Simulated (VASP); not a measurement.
Here is a VASP 6.6.1 calculation.

File INCAR:

```
PREC = Accurate ; ENCUT = 520
EDIFF = 1E-6 ; ISMEAR = -1
SIGMA = 0.01 ; LREAL = False
LASPH = True ; NELM = 120
ALGO = Normal ; ISIF = 2
LWAVE = False ; LCHARG = False
GGA = CA ; NBANDS = 78
NELECT = 120.0 ; GGA_COMPAT = False
```

The input KPOINTS:

```
Automatic mesh
0
Gamma
  1 1 1
  0.25 0.25 0.25
```

POSCAR

```
Si7BO15
1.0
    0.0000000000      5.0813926894      7.0944098913
    5.0813926894      0.0000000000      7.0944098913
    5.0813926894      5.0813926894      0.0000000000
Si B O
7 1 15
Direct
    0.2317488253      0.2595047296      0.4685798112
    0.7499791885      0.7501646957      0.9853060699
    0.1188130069      0.6428209361      0.1017716030
    0.5995931046      0.1061109689      0.5872074553
    0.4174929236      0.8312742080      0.4039735630
    0.8893932236      0.3571483628      0.8767475291
    0.0296441126     -0.0169748188      0.2699153384
    0.4971872016      0.5542160123      0.7976883620
    0.0334199446      0.2923295140      0.6517188893
    0.5724873468      0.7582214676      0.1860607980
    1.0919577330      0.7768552895      0.2313213193
    0.3737173550      0.2863343998      0.5387587143
    0.9023820820      0.7726296264      1.0258533084
    0.1857960101      0.9199120044      0.3976686716
    0.6573188464      0.4247983035      0.9043144658
    0.0058749441      0.1582257992      0.0593638373
    0.5305219198      0.6311338088      0.5867101770
    0.4000964687      0.0196052063      0.4344750498
    0.8746016866      0.5498951493      0.8874406512
    0.3031402025      0.6023671439      0.8969168376
    0.7929456880      0.0909207757      0.4251659342
    0.1640016958      0.4233421008      0.2543186479
    0.6192998614      0.9618431117      0.8088880625
```

Potentials or basis: VASP PAW LDA potentials, release 64 (Si, B, O).

Run with:

```sh
$ cat potpaw_LDA.64/Si/POTCAR potpaw_LDA.64/B/POTCAR potpaw_LDA.64/O/POTCAR > POTCAR
$ mpirun -np 1 vasp_std > vasp.out
```

(1) What does it give for the largest force?

## Answers

(1) 0.499 eV/Å.

Caveat: the cell carries a net charge on a neutralising background, which shifts energy and pressure.

The LDA single point behind this (23 atoms in its input) needed 3.9 min on one MPI rank of Intel Xeon 8481C. The host was shared with other jobs.
